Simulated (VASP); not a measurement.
# SnSe (Pnma) in VASP: single point with PBE

Aim: the single point of SnSe with PBE.

Everything below comes from runs of VASP 6.6.1. Logs are shortened: lines on timing, memory, paths and dates and some standing lists are left out, and cuts for length are marked.

### Step 1. The cell of the first run

The structure is orthorhombic, space group Pnma (No. 62). Conventional cell: a = 11.310 Å, b = 4.134 Å, c = 4.242 Å, α = 90.00°, β = 90.00°, γ = 90.00°. Within 3.6 Å of Sn (site symmetry m) lie 6 Se at 2.74 to 3.41 Å and 2 Sn at 3.41 Å. Within 3.6 Å of Se (site symmetry m) lie 6 Sn at 2.74 to 3.41 Å.

### Step 2. Single point, PBE

The input, INCAR:

```
SYSTEM = SnSe
PREC = Accurate
ENCUT = 500
EDIFF = 1E-6
ISMEAR = 0
SIGMA = 0.01
LREAL = .FALSE.
LASPH = .TRUE.
NELM = 120
ALGO = Normal
ISIF = 2
LWAVE = .FALSE.
LCHARG = .FALSE.
GGA = PE
NBANDS = 50
GGA_COMPAT = .FALSE.
```

The input, KPOINTS:

```
regular mesh
0
G
  2 6 6
  0 0 0
```

The input, POSCAR:

```
SnSe
1.0
   11.3095386920      0.0000000000      0.0000000000
    0.0000000000      4.1341006688      0.0000000000
    0.0000000000      0.0000000000      4.2418087735
Sn Se
4 4
Direct
    0.1171630442      0.2500000000      0.0682689535
    0.3828369558      0.7500000000      0.5682689535
    0.6171630442      0.2500000000      0.4317310465
    0.8828369558      0.7500000000      0.9317310465
    0.3585871694      0.2500000000      0.0171821969
    0.1414128306      0.7500000000      0.5171821969
    0.8585871694      0.2500000000      0.4828178031
    0.6414128306      0.7500000000      0.9828178031
```

Potentials or basis: VASP PAW PBE potentials, release 64 (Sn_d, Se).

Started as:

```console
$ cat potpaw_PBE.64/Sn_d/POTCAR potpaw_PBE.64/Se/POTCAR > POTCAR
$ mpirun -np 1 vasp_std > vasp.out
```

OUTCAR:

```text
SYSTEM = SnSe
   PREC = Accurate
   ENCUT = 500
   EDIFF = 1E-6
   ISMEAR = 0
   LREAL = .FALSE.
   LASPH = .TRUE.
   NELM = 120
   ISIF = 2
   GGA = PE

 ion  position               nearest neighbor table
   1  0.117  0.250  0.068-   5 2.74   6 2.82   6 2.82   6 3.13   6 3.13   4 3.41   4 3.41
   2  0.383  0.750  0.568-   6 2.74   5 2.82   5 2.82   5 3.13   5 3.13   3 3.41   3 3.41
   3  0.617  0.250  0.432-   7 2.74   8 2.82   8 2.82   8 3.13   8 3.13   2 3.41   2 3.41
   4  0.883  0.750  0.932-   8 2.74   7 2.82   7 2.82   7 3.13   7 3.13   1 3.41   1 3.41
   5  0.359  0.250  0.017-   1 2.74   2 2.82   2 2.82   2 3.13   2 3.13
   6  0.141  0.750  0.517-   2 2.74   1 2.82   1 2.82   1 3.13   1 3.13
   7  0.859  0.250  0.483-   3 2.74   4 2.82   4 2.82   4 3.13   4 3.13
   8  0.641  0.750  0.983-   4 2.74   3 2.82   3 2.82   3 3.13   3 3.13

  LATTYP: Found a simple orthorhombic cell.
 ALAT       =     4.1341006688
 B/A-ratio  =     1.0260535757
 C/A-ratio  =     2.7356708503

  Lattice vectors:

 A1 = (   0.0000000000,   4.1341006688,   0.0000000000)
 A2 = (   0.0000000000,   0.0000000000,   4.2418087735)
 A3 = (  11.3095386920,   0.0000000000,   0.0000000000)

Analysis of symmetry for initial positions (statically):
=====================================================================
 Subroutine PRICEL returns:
 Original cell was already a primitive cell.

 Routine SETGRP: Setting up the symmetry group for a
 simple orthorhombic supercell.

 Subroutine GETGRP returns: Found  8 space group operations
 (whereof  2 operations were pure point group operations)
 out of a pool of  8 trial point group operations.

The static configuration has the point symmetry S_2 .
 The point group associated with its full space group is D_2h.

Analysis of symmetry for dynamics (positions and initial velocities):
=====================================================================
 Subroutine PRICEL returns:
 Original cell was already a primitive cell.

 Routine SETGRP: Setting up the symmetry group for a
 simple orthorhombic supercell.

 Subroutine GETGRP returns: Found  8 space group operations
 (whereof  2 operations were pure point group operations)
 out of a pool of  8 trial point group operations.

The dynamic configuration has the point symmetry S_2 .
 The point group associated with its full space group is D_2h.

 Subroutine INISYM returns: Found  8 space group operations
 (whereof  2 operations are pure point group operations),
 and found     1 'primitive' translations

----------------------------------------------------------------------------------------

                                     Primitive cell

  volume of cell :     198.3248

  direct lattice vectors                    reciprocal lattice vectors
    11.309538692  0.000000000  0.000000000     0.088420936  0.000000000  0.000000000
     0.000000000  4.134100669  0.000000000     0.000000000  0.241890578  0.000000000
     0.000000000  0.000000000  4.241808773     0.000000000  0.000000000  0.235748487

  length of vectors
    11.309538692  4.134100669  4.241808773     0.088420936  0.241890578  0.235748487

  position of ions in fractional coordinates (direct lattice)
     0.117163044  0.250000000  0.068268954
     0.382836956  0.750000000  0.568268954
     0.617163044  0.250000000  0.431731046
     0.882836956  0.750000000  0.931731046
     0.358587169  0.250000000  0.017182197
     0.141412831  0.750000000  0.517182197
     0.858587169  0.250000000  0.482817803
     0.641412831  0.750000000  0.982817803

  ion indices of the primitive-cell ions
   primitive index   ion index
                 1           1
                 2           2
                 3           3
                 4           4
                 5           5
                 6           6
                 7           7
                 8           8

----------------------------------------------------------------------------------------

 KPOINTS: regular mesh

Automatic generation of k-mesh.
 Grid dimensions read from file:
 generate k-points for:    2    6    6

 Generating k-lattice:

  Cartesian coordinates                     Fractional coordinates (reciprocal lattice)
     0.044210468  0.000000000  0.000000000     0.500000000  0.000000000  0.000000000
     0.000000000  0.040315096  0.000000000     0.000000000  0.166666667  0.000000000
     0.000000000  0.000000000  0.039291414     0.000000000  0.000000000  0.166666667

  Length of vectors
     0.044210468  0.040315096  0.039291414

  Shift w.r.t. Gamma in fractional coordinates (k-lattice)
     0.000000000  0.000000000  0.000000000

 Subroutine IBZKPT returns following result:
 ===========================================

 Found     32 irreducible k-points:

 Following reciprocal coordinates:
            Coordinates               Weight
  0.000000  0.000000  0.000000      1.000000
  0.500000  0.000000  0.000000      1.000000
  0.000000  0.166667  0.000000      2.000000
  0.500000  0.166667  0.000000      2.000000
  0.000000  0.333333  0.000000      2.000000
  0.500000  0.333333  0.000000      2.000000
[... 16 lines left out ...]
  0.000000  0.500000  0.333333      2.000000
  0.500000  0.500000  0.333333      2.000000
 [... further k-points ...]
   k-points           NKPTS =     32   k-points in BZ     NKDIM =     32   number of bands    NBANDS=     50
   number of dos      NEDOS =    301   number of ions     NIONS =      8
   total plane-waves  NPLWV =  80640
   dimension x,y,z NGX =    84 NGY =   30 NGZ =   32
   dimension x,y,z NGXF=   168 NGYF=   60 NGZF=   64
   ions per type =               4   4
   NGX,Y,Z   is equivalent  to a cutoff of  12.35, 12.06, 12.54 a.u.
   NGXF,Y,Z  is equivalent  to a cutoff of  24.70, 24.13, 25.08 a.u.
 SYSTEM =  SnSe
   PREC   = accura    normal or accurate (medium, high low for compatibility)
   ISTART =      0    job   : 0-new  1-cont  2-samecut
   ICHARG =      2    charge: 1-file 2-atom 10-const
   ISPIN  =      1    spin polarized calculation?
   LNONCOLLINEAR =      F non collinear calculations
   LSORBIT =      F    spin-orbit coupling
   LASPH  =      T    aspherical Exc in radial PAW
   ENCUT  =  500.0 eV  36.75 Ry    6.06 a.u.  20.62  7.54  7.73*2*pi/ulx,y,z
   NELM   =    120;   NELMIN=  2; NELMDL= -5     # of ELM steps
   EDIFF  = 0.1E-05   stopping-criterion for ELM
   LREAL  =      F    real-space projection
   EDIFFG = 0.1E-04   stopping-criterion for IOM
   NSW    =      0    number of steps for IOM
   IBRION =     -1    ionic relax: 0-MD 1-quasi-New 2-CG
   NFREE  =      0    steps in history (QN), initial steepest desc. (CG)
   ISIF   =      2    stress and relaxation
   ISYM   =      2    0-nonsym 1-usesym 2-fastsym
   POTIM  = 0.5000    time-step for ionic-motion
   TEBEG  =    0.0;   TEEND  =   0.0 temperature during run
   PSTRESS=    0.0 pullay stress
   NELECT =      80.0000    total number of electrons
   NUPDOWN=      -1.0000    fix difference up-down
   EMIN   =  10.00;   EMAX   =-10.00  energy-range for DOS
   EFERMI =   0.00;   METHOD = LEGACY
   ISMEAR =     0;   SIGMA  =   0.01  broadening in eV -4-tet -1-fermi 0-gaus
   EFERMI_NEDOS =   21; number of points for ismear=-14 and -15
   IALGO  =     38    algorithm
   IMIX   =      4    mixing-type and parameters
     AMIX     =   0.40;   BMIX     =  1.00
     AMIX_MAG =   1.60;   BMIX_MAG =  1.00
  volume/ion in A,a.u.               =      24.79       167.30
  Fermi-wavevector in a.u.,A,eV,Ry     =   1.209611  2.285834 19.907492  1.463159
  Thomas-Fermi vector in A             =   2.345183
   LORBIT       =      0    0 simple, 1 ext, 2 COOP (PROOUT), +10 PAW based schemes
   GGA     = PE    functional components
   LHFCALC =     F    Hartree Fock is set to
   AEXX    =    0.0000 exact exchange contribution
   IVDW    =     0    specifies the selected vdW correction
   LEPSILON=     F    determine dielectric tensor
   LRPA    =     F    only Hartree local field effects (RPA)
 non-spin polarized calculation
 Gauss-broadening in eV      SIGMA  =   0.01
  energy-cutoff  :      500.00
  volume of cell :      198.32
 maximum number of plane-waves:      5064
 NGX is ok and might be reduce to    84

 number of electron      79.9999975 magnetization

 Free energy of the ion-electron system (eV)
  ---------------------------------------------------
  ext. energy  EPLUGINS =         0.00000000
  ---------------------------------------------------
  free energy    TOTEN  =       -32.48177344 eV

  energy without entropy =      -32.48177344  energy(sigma->0) =      -32.48177344

 E-fermi :   6.4091     XC(G=0): -10.0747

 val. band max:        6.3572656613   @ k =   0.0000   0.0000   0.3333
 cond. band min:       6.6472423996   @ k =   0.0000   0.0000   0.0000
 fundamental gap:      0.2899767382
 Fermi energy:         6.4090629393

 k-point     1 :       0.0000    0.0000    0.0000
  band No.  band energies     occupation
      1     -15.1329      2.00000
      2     -15.1226      2.00000
      3     -15.1158      2.00000
      4     -15.1157      2.00000
      5     -15.1138      2.00000
      6     -15.1096      2.00000
[... 42 lines left out ...]
     49      11.0316      0.00000
     50      11.4255      0.00000

 k-point     2 :       0.5000    0.0000    0.0000
  band No.  band energies     occupation
      1     -15.1259      2.00000
      2     -15.1259      2.00000
      3     -15.1192      2.00000
      4     -15.1192      2.00000
      5     -15.1093      2.00000
      6     -15.1093      2.00000
[... 42 lines left out ...]
     49      11.6144      0.00000
     50      11.6907      0.00000

 k-point     3 :       0.0000    0.1667    0.0000
  band No.  band energies     occupation
      1     -15.1245      2.00000
      2     -15.1202      2.00000
      3     -15.1146      2.00000
      4     -15.1136      2.00000
      5     -15.1117      2.00000
      6     -15.1109      2.00000
[... 42 lines left out ...]
     49      11.0418      0.00000
     50      11.0490      0.00000

 k-point     4 :       0.5000    0.1667    0.0000
  band No.  band energies     occupation
      1     -15.1204      2.00000
      2     -15.1204      2.00000
      3     -15.1160      2.00000
      4     -15.1160      2.00000
      5     -15.1109      2.00000
      6     -15.1109      2.00000
[... 999 lines left out ...]
 k-point    23 :       0.0000    0.5000    0.3333
  band No.  band energies     occupation
      1     -15.1365      2.00000
      2     -15.1365      2.00000
      3     -15.1289      2.00000
      4     -15.1289      2.00000
      5     -15.1068      2.00000
      6     -15.1068      2.00000
[... 42 lines left out ...]
     49      11.3243      0.00000
     50      11.3243      0.00000

 k-point    24 :       0.5000    0.5000    0.3333
  band No.  band energies     occupation
      1     -15.1323      2.00000
      2     -15.1323      2.00000
      3     -15.1323      2.00000
      4     -15.1323      2.00000
      5     -15.1066      2.00000
      6     -15.1066      2.00000
[... 42 lines left out ...]
     49      12.3076      0.00000
     50      12.3076      0.00000

 [... further k-points ...]
[... 5 lines left out ...]
  --------------------------------------------------------------------------------------
  -------------------------------------------------------------------------------------
  Total        6.2552038      6.2310074      6.2257047      0.0000000      0.0000000      0.0000000
  in kB       50.5329929     50.3375210     50.2946830      0.0000000      0.0000000      0.0000000
  external PRESSURE =      50.3883990 kB  Pullay stress =       0.0000000 kB

 VOLUME and BASIS-vectors are now :
 -----------------------------------------------------------------------------
  energy-cutoff  :      500.00
  volume of cell :      198.32
      direct lattice vectors                 reciprocal lattice vectors
    11.309538692  0.000000000  0.000000000     0.088420936  0.000000000  0.000000000
     0.000000000  4.134100669  0.000000000     0.000000000  0.241890578  0.000000000
     0.000000000  0.000000000  4.241808773     0.000000000  0.000000000  0.235748487

 POSITION                                       TOTAL-FORCE (eV/Angst)
 -----------------------------------------------------------------------------------
      1.32506      1.03353      0.28958        -0.014924      0.000000     -0.009499
      4.32971      3.10058      2.41049         0.014924     -0.000000     -0.009499
      6.97983      1.03353      1.83132        -0.014924      0.000000      0.009499
      9.98448      3.10058      3.95222         0.014924      0.000000      0.009499
      4.05546      1.03353      0.07288         0.010678      0.000000      0.008772
      1.59931      3.10058      2.19379        -0.010678      0.000000      0.008772
      9.71022      1.03353      2.04802         0.010678      0.000000     -0.008772
      7.25408      3.10058      4.16893        -0.010678      0.000000     -0.008772
 -----------------------------------------------------------------------------------
    total drift:                                0.000000     -0.000000     -0.000000

  FREE ENERGIE OF THE ION-ELECTRON SYSTEM (eV)
  ---------------------------------------------------
  free  energy   TOTEN  =       -32.4817734364 eV

  energy  without entropy=      -32.4817734364  energy(sigma->0) =      -32.48177344
```

It took 4.5 min on 1 thread of Oxide Virtual Turin-like, shared host; peak memory 0.36 GiB.

What came out:

| Item | Value |
| --- | --- |
| Free energy | -32.4818 eV |
| Pressure | 5.0 GPa |
| Largest force | 0.018 eV/Å |
| Band gap on the k mesh | 0.29 eV (least direct gap 0.48 eV) |

Forces in eV/Å, atoms in the order of the input:
```
Sn  -0.015  0.000 -0.009
Sn   0.015  0.000 -0.009
Sn  -0.015  0.000  0.009
Sn   0.015  0.000  0.009
Se   0.011  0.000  0.009
Se  -0.011  0.000  0.009
Se   0.011  0.000 -0.009
Se  -0.011  0.000 -0.009
```

Caveat: the cell stands under pressure; semilocal functionals underestimate gaps, and a narrow one can read as zero; spin-orbit coupling is left out, which moves the levels of the heavy elements. A k mesh can miss the band edges.
